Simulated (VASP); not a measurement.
Set up this calculation in VASP 6.6.1, as the native input.

```yaml
Task: relaxation of the atoms
Functional: PBE
Potentials_or_basis: VASP PAW PBE potentials, release 64 (C, Ga_d)
Cutoff: 520 eV
k_mesh: 2 × 2 × 1
Occupations: gaussian, width 0.05 eV
Spin: collinear spin
Starting_moments: "[0.0, 0.0, 0.0, 0.0, 0.0, 0.0, 0.0, 0.0, 0.0, 0.0, 0.0, 0.0, 0.0, 0.0, 0.0, 0.0, 0.0, 0.0, 1.0] μB"
Dipole_correction: no
Further_INCAR_settings: LREAL = Auto; ALGO = Normal; EDIFF = 1e-07; IBRION = 2; EDIFFG = -0.03; NSW = 80
```

The structure of GaC18 lies in POSCAR:

```
GaC18
1.0
    7.3980000000      0.0000000000      0.0000000000
   -3.6990000000      6.4068560000      0.0000000000
    0.0000000000      0.0000000000     11.0000000000
C Ga
18 1
Direct
    0.0000000000      0.0000000000      0.0909091000
    0.2222222000      0.1111111000      0.0909091000
    0.0000000000      0.3333333000      0.0909091000
    0.2222222000      0.4444444000      0.0909091000
    0.0000000000      0.6666667000      0.0909091000
    0.2222222000      0.7777778000      0.0909091000
    0.3333333000      0.0000000000      0.0909091000
    0.5555556000      0.1111111000      0.0909091000
    0.3333333000      0.3333333000      0.0909091000
    0.5555556000      0.4444444000      0.0909091000
    0.3333333000      0.6666667000      0.0909091000
    0.5555556000      0.7777778000      0.0909091000
    0.6666667000      0.0000000000      0.0909091000
    0.8888889000      0.1111111000      0.0909091000
    0.6666667000      0.3333333000      0.0909091000
    0.8888889000      0.4444444000      0.0909091000
    0.6666667000      0.6666667000      0.0909091000
    0.8888889000      0.7777778000      0.0909091000
    0.3727473000      0.4154965000      0.2700000000
```

One way to write it, as run:

INCAR

```
ALGO = Normal
EDIFF = 1E-7
EDIFFG = -0.03
ENCUT = 520
GGA = PE
IBRION = 2
ISIF = 2
ISMEAR = 0
ISPIN = 2
LASPH = T
LCHARG = F
LORBIT = 11
LREAL = Auto
LWAVE = F
MAGMOM = 0 0 0 0 0 0 0 0 0 0 0 0 0 0 0 0 0 0 1
NELM = 150
NSW = 80
PREC = Accurate
SIGMA = 0.05
```

KPOINTS

```
k-points
0
Gamma
  2 2 1
```

Potentials or basis: VASP PAW PBE potentials, release 64 (C, Ga_d).

Command:

```console
$ cat potpaw_PBE.64/C/POTCAR potpaw_PBE.64/Ga_d/POTCAR > POTCAR
$ mpirun -np 4 vasp_std > vasp.out
```

Results of the run:

```
Energy gained by relaxing                             : 27.7 meV/atom
Ionic steps                                           : 79
Largest force after relaxing                          : 0.026 eV/Å
Net moment                                            : 0.00 μB per cell
Valence electrons inside the program's atomic spheres : C 2.66, 2.65 (each value once); Ga 11.41
```

Caveat: the k points lie up to 0.49 Å⁻¹ apart; there is no dipole correction, which matters where the two faces differ.

Run time: 83 min on 4 MPI ranks on Intel(R) Xeon(R) Platinum 8488C (Sapphire Rapids), on a shared host, peak memory 0.34 GiB a rank.
